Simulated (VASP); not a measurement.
# C (Fd-3m) in VASP: notebook

The runs below take C through single point, with PBE.

Everything below comes from runs of VASP 6.6.1. Logs are shortened: lines on timing, memory, paths and dates and some standing lists are left out, and cuts for length are marked.

### Step 1. The cell of the first run

The structure is cubic, space group Fd-3m (No. 227). The conventional cell has a = 3.572 Å, b = 3.572 Å, c = 3.572 Å, α = 90.00°, β = 90.00°, γ = 90.00°. C (site symmetry -43m) has 4 C at 1.55 Å within 2.1 Å.

### Step 2. Single point, PBE

Input file INCAR:

```
SYSTEM = C
PREC = Accurate
ENCUT = 520
EDIFF = 1E-6
ISMEAR = -1
SIGMA = 0.05
LREAL = .FALSE.
LASPH = .TRUE.
NELM = 80
ALGO = Normal
ISIF = 2
LWAVE = .FALSE.
LCHARG = .FALSE.
GGA = PE
NBANDS = 11
```

Input file KPOINTS:

```
regular mesh
0
G
  13 13 13
  0 0 0
```

Input file POSCAR:

```
C
1.0
    0.0000000000      1.7858083451      1.7858083451
    1.7858083451      0.0000000000      1.7858083451
    1.7858083451      1.7858083451      0.0000000000
C
2
Direct
    0.0000000000      0.0000000000      0.0000000000
    0.2500000000      0.2500000000      0.2500000000
```

Potentials or basis: VASP PAW PBE potentials, release 64 (C).

Run with:

```sh
cat potpaw_PBE.64/C/POTCAR > POTCAR
mpirun -np 1 vasp_std > vasp.out
```

OUTCAR:

```text
SYSTEM = C
   PREC = Accurate
   ENCUT = 520
   EDIFF = 1E-6
   ISMEAR = -1
   LREAL = .FALSE.
   LASPH = .TRUE.
   NELM = 80
   ISIF = 2
   GGA = PE

 ion  position               nearest neighbor table
   1  0.000  0.000  0.000-   2 1.55   2 1.55   2 1.55   2 1.55
   2  0.250  0.250  0.250-   1 1.55   1 1.55   1 1.55   1 1.55

  LATTYP: Found a face centered cubic cell.
 ALAT       =     3.5716166902

  Lattice vectors:

 A1 = (   0.0000000000,   1.7858083451,   1.7858083451)
 A2 = (   1.7858083451,   0.0000000000,   1.7858083451)
 A3 = (   1.7858083451,   1.7858083451,   0.0000000000)

Analysis of symmetry for initial positions (statically):
=====================================================================
 Subroutine PRICEL returns:
 Original cell was already a primitive cell.

 Routine SETGRP: Setting up the symmetry group for a
 face centered cubic supercell.

 Subroutine GETGRP returns: Found 48 space group operations
 (whereof 24 operations were pure point group operations)
 out of a pool of 48 trial point group operations.

The static configuration has the point symmetry T_d .
 The point group associated with its full space group is O_h .

Analysis of symmetry for dynamics (positions and initial velocities):
=====================================================================
 Subroutine PRICEL returns:
 Original cell was already a primitive cell.

 Routine SETGRP: Setting up the symmetry group for a
 face centered cubic supercell.

 Subroutine GETGRP returns: Found 48 space group operations
 (whereof 24 operations were pure point group operations)
 out of a pool of 48 trial point group operations.

The dynamic configuration has the point symmetry T_d .
 The point group associated with its full space group is O_h .

 Subroutine INISYM returns: Found 48 space group operations
 (whereof 24 operations are pure point group operations),
 and found     1 'primitive' translations

----------------------------------------------------------------------------------------

                                     Primitive cell

  volume of cell :      11.3903

  direct lattice vectors                    reciprocal lattice vectors
     0.000000000  1.785808345  1.785808345    -0.279985252  0.279985252  0.279985252
     1.785808345  0.000000000  1.785808345     0.279985252 -0.279985252  0.279985252
     1.785808345  1.785808345  0.000000000     0.279985252  0.279985252 -0.279985252

  length of vectors
     2.525514381  2.525514381  2.525514381     0.484948682  0.484948682  0.484948682

  position of ions in fractional coordinates (direct lattice)
     0.000000000  0.000000000  0.000000000
     0.250000000  0.250000000  0.250000000

  ion indices of the primitive-cell ions
   primitive index   ion index
                 1           1
                 2           2

----------------------------------------------------------------------------------------

 KPOINTS: regular mesh

Automatic generation of k-mesh.
 Grid dimensions read from file:
 generate k-points for:   13   13   13

 Generating k-lattice:

  Cartesian coordinates                     Fractional coordinates (reciprocal lattice)
    -0.021537327  0.021537327  0.021537327     0.076923077  0.000000000  0.000000000
     0.021537327 -0.021537327  0.021537327     0.000000000  0.076923077  0.000000000
     0.021537327  0.021537327 -0.021537327     0.000000000  0.000000000  0.076923077

  Length of vectors
     0.037303745  0.037303745  0.037303745

  Shift w.r.t. Gamma in fractional coordinates (k-lattice)
     0.000000000  0.000000000  0.000000000

 Subroutine IBZKPT returns following result:
 ===========================================

 Found     84 irreducible k-points:

 Following reciprocal coordinates:
            Coordinates               Weight
  0.000000  0.000000  0.000000      1.000000
  0.076923  0.000000  0.000000      8.000000
  0.153846  0.000000  0.000000      8.000000
  0.230769  0.000000  0.000000      8.000000
  0.307692  0.000000  0.000000      8.000000
  0.384615  0.000000  0.000000      8.000000
[... 16 lines left out ...]
  0.384615  0.153846  0.000000     24.000000
  0.461538  0.153846  0.000000     24.000000
 [... further k-points ...]
   k-points           NKPTS =     84   k-points in BZ     NKDIM =     84   number of bands    NBANDS=     11
   number of dos      NEDOS =    301   number of ions     NIONS =      2
   total plane-waves  NPLWV =   8000
   dimension x,y,z NGX =    20 NGY =   20 NGZ =   20
   dimension x,y,z NGXF=    40 NGYF=   40 NGZF=   40
   ions per type =               2
   NGX,Y,Z   is equivalent  to a cutoff of  13.17, 13.17, 13.17 a.u.
   NGXF,Y,Z  is equivalent  to a cutoff of  26.33, 26.33, 26.33 a.u.
 SYSTEM =  C
   PREC   = accura    normal or accurate (medium, high low for compatibility)
   ISTART =      0    job   : 0-new  1-cont  2-samecut
   ICHARG =      2    charge: 1-file 2-atom 10-const
   ISPIN  =      1    spin polarized calculation?
   LNONCOLLINEAR =      F non collinear calculations
   LSORBIT =      F    spin-orbit coupling
   LASPH  =      T    aspherical Exc in radial PAW
   ENCUT  =  520.0 eV  38.22 Ry    6.18 a.u.   4.70  4.70  4.70*2*pi/ulx,y,z
   NELM   =     80;   NELMIN=  2; NELMDL= -5     # of ELM steps
   EDIFF  = 0.1E-05   stopping-criterion for ELM
   LREAL  =      F    real-space projection
   EDIFFG = 0.1E-04   stopping-criterion for IOM
   NSW    =      0    number of steps for IOM
   IBRION =     -1    ionic relax: 0-MD 1-quasi-New 2-CG
   NFREE  =      0    steps in history (QN), initial steepest desc. (CG)
   ISIF   =      2    stress and relaxation
   ISYM   =      2    0-nonsym 1-usesym 2-fastsym
   POTIM  = 0.5000    time-step for ionic-motion
   TEBEG  =    0.0;   TEEND  =   0.0 temperature during run
   PSTRESS=    0.0 pullay stress
   NELECT =       8.0000    total number of electrons
   NUPDOWN=      -1.0000    fix difference up-down
   EMIN   =  10.00;   EMAX   =-10.00  energy-range for DOS
   EFERMI =   0.00;   METHOD = LEGACY
   ISMEAR =    -1;   SIGMA  =   0.05  broadening in eV -4-tet -1-fermi 0-gaus
   EFERMI_NEDOS =   21; number of points for ismear=-14 and -15
   IALGO  =     38    algorithm
   IMIX   =      4    mixing-type and parameters
     AMIX     =   0.40;   BMIX     =  1.00
     AMIX_MAG =   1.60;   BMIX_MAG =  1.00
  volume/ion in A,a.u.               =       5.70        38.43
  Fermi-wavevector in a.u.,A,eV,Ry     =   1.455213  2.749954 28.812318  2.117646
  Thomas-Fermi vector in A             =   2.572274
   LORBIT       =      0    0 simple, 1 ext, 2 COOP (PROOUT), +10 PAW based schemes
   GGA     = PE    functional components
[... 5 lines left out ...]
 non-spin polarized calculation
  energy-cutoff  :      520.00
  volume of cell :       11.39
 maximum number of plane-waves:       331
   NGX =  9   NGY =  9   NGZ =  9

 number of electron       7.9999999 magnetization

 Free energy of the ion-electron system (eV)
  ---------------------------------------------------
  ext. energy  EPLUGINS =         0.00000000
  ---------------------------------------------------
  free energy    TOTEN  =       -18.18578570 eV

  energy without entropy =      -18.18578570  energy(sigma->0) =      -18.18578570

 E-fermi :  10.6325     XC(G=0): -13.2303

 val. band max:        9.6706941284   @ k =   0.0000   0.0000   0.0000
 cond. band min:      13.8038258657   @ k =   0.3846   0.3846   0.0000
 fundamental gap:      4.1331317374
 Fermi energy:        10.6325255392

 k-point     1 :       0.0000    0.0000    0.0000
  band No.  band energies     occupation
      1     -11.7515      2.00000
      2       9.6707      2.00000
      3       9.6707      2.00000
      4       9.6707      2.00000
      5      15.2495      0.00000
      6      15.2495      0.00000
      7      15.2495      0.00000
      8      22.9089      0.00000
      9      28.9123      0.00000
     10      36.1603      0.00000
     11      36.1603      0.00000

 k-point     2 :       0.0769    0.0000    0.0000
  band No.  band energies     occupation
      1     -11.5880      2.00000
      2       8.6091      2.00000
      3       9.3934      2.00000
      4       9.3934      2.00000
      5      15.6128      0.00000
      6      15.6128      0.00000
      7      15.8740      0.00000
      8      23.0525      0.00000
      9      29.1882      0.00000
     10      34.2059      0.00000
     11      34.2059      0.00000

 k-point     3 :       0.1538    0.0000    0.0000
  band No.  band energies     occupation
      1     -11.0992      2.00000
      2       6.3477      2.00000
      3       8.7674      2.00000
      4       8.7674      2.00000
      5      16.4370      0.00000
      6      16.4370      0.00000
      7      16.8898      0.00000
      8      23.4694      0.00000
      9      29.8019      0.00000
     10      32.6254      0.00000
     11      32.6254      0.00000

 k-point     4 :       0.2308    0.0000    0.0000
  band No.  band energies     occupation
      1     -10.2913      2.00000
      2       3.7552      2.00000
      3       8.0890      2.00000
      4       8.0890      2.00000
      5      17.2705      0.00000
      6      17.2705      0.00000
      7      17.6407      0.00000
      8      24.0782      0.00000
      9      30.2653      0.00000
     10      32.0168      0.00000
     11      32.0168      0.00000
[... 239 lines left out ...]
 k-point    22 :       0.3077    0.1538    0.0000
  band No.  band energies     occupation
      1      -9.3835      2.00000
      2       3.1084      2.00000
      3       6.1185      2.00000
      4       6.7100      2.00000
      5      15.6196      0.00000
      6      19.9817      0.00000
      7      20.0865      0.00000
      8      21.7295      0.00000
      9      30.2057      0.00000
     10      31.1849      0.00000
     11      36.2292      0.00000

 k-point    23 :       0.3846    0.1538    0.0000
  band No.  band energies     occupation
      1      -8.1842      2.00000
      2       0.7004      2.00000
      3       5.8236      2.00000
      4       5.9457      2.00000
      5      16.3054      0.00000
      6      20.3494      0.00000
      7      20.3524      0.00000
      8      22.2937      0.00000
      9      30.8469      0.00000
     10      31.5351      0.00000
     11      36.5968      0.00000

 k-point    24 :       0.4615    0.1538    0.0000
  band No.  band energies     occupation
      1      -6.7542      2.00000
      2      -1.5334      2.00000
      3       5.2527      2.00000
      4       5.7844      2.00000
      5      16.7378      0.00000
      6      20.2272      0.00000
      7      20.5126      0.00000
      8      23.5500      0.00000
      9      30.2287      0.00000
     10      32.8830      0.00000
     11      36.6834      0.00000

 [... further k-points ...]
[... 5 lines left out ...]
  --------------------------------------------------------------------------------------
  -------------------------------------------------------------------------------------
  Total        0.0462815      0.0462815      0.0462815      0.0000000      0.0000000      0.0000000
  in kB        6.5100415      6.5100415      6.5100415      0.0000000      0.0000000      0.0000000
  external PRESSURE =       6.5100415 kB  Pullay stress =       0.0000000 kB

 VOLUME and BASIS-vectors are now :
 -----------------------------------------------------------------------------
  energy-cutoff  :      520.00
  volume of cell :       11.39
      direct lattice vectors                 reciprocal lattice vectors
     0.000000000  1.785808345  1.785808345    -0.279985252  0.279985252  0.279985252
     1.785808345  0.000000000  1.785808345     0.279985252 -0.279985252  0.279985252
     1.785808345  1.785808345  0.000000000     0.279985252  0.279985252 -0.279985252

 POSITION                                       TOTAL-FORCE (eV/Angst)
 -----------------------------------------------------------------------------------
      0.00000      0.00000      0.00000         0.000000      0.000000      0.000000
      0.89290      0.89290      0.89290        -0.000000     -0.000000     -0.000000
 -----------------------------------------------------------------------------------
    total drift:                                0.000000      0.000000      0.000000

  FREE ENERGIE OF THE ION-ELECTRON SYSTEM (eV)
  ---------------------------------------------------
  free  energy   TOTEN  =       -18.1857856962 eV

  energy  without entropy=      -18.1857856961  energy(sigma->0) =      -18.18578570
```

Run time: 14 s. Hardware: 1 thread of Intel Xeon 8259CL, shared host; peak memory 0.12 GiB.

What came out:

* Free energy: -18.1858 eV
* Pressure: 0.7 GPa
* Band gap on the k mesh: 4.13 eV, indirect (least direct gap 5.58 eV)

A k mesh can miss the band edges. Expect the measured gap to be larger: semilocal functionals such as PBE lack the derivative discontinuity.

### Step 3. Single point, PBE (volume scaled by 1.03)

Input file INCAR:

```
PREC = Accurate ; ENCUT = 520
EDIFF = 1E-6 ; ISMEAR = -1
SIGMA = 0.05 ; LREAL = F
LASPH = T ; NELM = 80
ALGO = Normal ; ISIF = 2
LWAVE = F ; LCHARG = T
GGA = PE ; LELF = T
LVHAR = T ; NBANDS = 11
```

Input file KPOINTS:

```
regular mesh
0
Gamma
  13 13 13
```

Input file POSCAR:

```
C
1.0
    0.0000000000      1.8034907658      1.8034907658
    1.8034907658      0.0000000000      1.8034907658
    1.8034907658      1.8034907658      0.0000000000
C
2
Direct
    0.0000000000      0.0000000000      0.0000000000
    0.2500000000      0.2500000000      0.2500000000
```

Potentials or basis: VASP PAW PBE potentials, release 64 (C).

Run with:

```sh
cat potpaw_PBE.64/C/POTCAR > POTCAR
mpirun -np 1 vasp_std > vasp.out
```

Wall time 15 s (1 thread of Intel Xeon 8259CL, shared host); peak memory 0.12 GiB.

It converged, with:

| Quantity | Value |
| --- | --- |
| Free energy | -18.1743 eV |
| Pressure | -11.6 GPa |
| Band gap on the k mesh | 4.07 eV, indirect (least direct gap 5.50 eV) |

Levels at points of the mesh, in eV from the valence-band top:
| k point | band 1 | band 2 | band 3 | band 4 | band 5 | band 6 | band 7 | band 8 | band 9 |
| --- | --- | --- | --- | --- | --- | --- | --- | --- | --- |
| (0.00, 0.00, 0.00) | -21.03 | 0.00 | 0.00 | 0.00 | 5.50 | 5.50 | 5.50 | 12.57 | 18.87 |

 A k mesh can miss the band edges.
